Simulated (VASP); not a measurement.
Set up this calculation in VASP 6.6.1, as the native input.

```
Task                   : single point
Functional             : PBEsol
Potentials or basis    : VASP PAW PBE potentials, release 64 (Cr_pv)
Cutoff                 : 500 eV
k mesh                 : 12 × 12 × 12
Occupations            : fermi-dirac, width 0.1 eV
Spin                   : no spin polarisation
Dipole correction      : no
Further INCAR settings : ALGO = Normal; EDIFF = 1e-06; NBANDS = 19
```

The structure of Cr lies in POSCAR:

```
Cr
1.0
    0.0000000000      2.5717046861      2.5717046861
    2.5717046861      0.0000000000      2.5717046861
    2.5717046861      2.5717046861      0.0000000000
Cr
2
Direct
    0.1250000000      0.1250000000      0.1250000000
    0.8750000000      0.8750000000      0.8750000000
```

This isn't the form of Cr at room conditions, which is bcc.

One way to write it, as run:

INCAR

```
SYSTEM = Cr
ALGO = Normal
EDIFF = 1E-6
ENCUT = 500
GGA = PS
GGA_COMPAT = .False.
ISIF = 2
ISMEAR = -1
LASPH = .True.
LCHARG = .False.
LREAL = .False.
LWAVE = .False.
NBANDS = 19
NELM = 120
PREC = Accurate
SIGMA = 0.1
```

KPOINTS

```
k-points
0
Gamma
  12 12 12
  0 0 0
```

Potentials or basis: VASP PAW PBE potentials, release 64 (Cr_pv).

Run with:

```console
$ cat potpaw_PBE.64/Cr_pv/POTCAR > POTCAR
$ mpirun -np 1 vasp_std > vasp.out
```

It gave:

```json
{"Pressure": "-7.5 GPa", "Band gap on the k mesh": "zero (bands 12 and 13 overlap by 0.47 eV)"}
```

Caveat: the cell stands under tension; the PAW data sets were made with another functional, which shifts forces and pressure a little; the run has no spin polarisation.

It used 30 s of CPU time on 1 thread of Intel Xeon 8259CL, with other jobs on the host.
